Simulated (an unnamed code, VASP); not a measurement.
**Sc4InSb: VASP beside the unnamed code**

```
Sc In Sb
1.0
     0.00000    4.17426    4.17426
     4.17426    0.00000    4.17426
     4.17426    4.17426    0.00000
Sc In Sb
4 1 1
Cartesian
  3.1280 3.1280 5.2206
  3.1280 5.2206 3.1280
  5.2206 3.1280 3.1280
  5.2206 5.2206 5.2206
  0.0000 0.0000 0.0000
  2.0871 2.0871 2.0871
```

Change from the starting cell: species swapped into the ErCu4Ag type (F-43m, No. 216).

Alike in both runs: task single point; functional PBE; k mesh 4 × 4 × 4; occupations gaussian, width 0.1 eV; collinear spin.

```csv
,VASP,unnamed code
version,VASP 6.6.1,unnamed code
potentials or method,"VASP PAW PBE potentials, release 64 (Sc_sv, In_d, Sb)","scalar-relativistic, plane waves, PAW"
plane-wave cutoff (eV),520,420
valence electrons in the cell,62,72
```

|  | VASP | unnamed code | unnamed code less VASP |
| --- | --- | --- | --- |
| gap on the k mesh at the Fermi level (eV) | none | none | - |
| pressure (GPa) | -0.1 | -0.1 | -0.05 |
| rms of the force components (eV/Å) | 0.007 | 0.007 | 0.0000 |
| net moment per atom (μB) | 0.00 | 0.00 | 0.000 |

Atom by atom the forces differ by 0.000 eV/Å (rms over components). A gap of «none» marks a metal or a gap that the smearing closes. VASP's potentials hold 62 valence electrons a cell and the unnamed code's 72, so a difference there can come from the potentials and not from the codes. The unnamed code's warnings: seeded moment not kept.

Spin-orbit coupling is off throughout.

Time and hardware:

- unnamed code: 26 s of wall time on 1 thread of an Arm Neoverse V1, started by `dft run input.yaml --threads 1 --pin off --max-ram 2560MiB --backend cpu --events-out ev --progress --plain --runs-dir out`.

Each time is that of a single run on a shared host, so it is rough. A run may also have computed things that aren't shown. The unnamed code was a development build. These times show the scale of the cost.
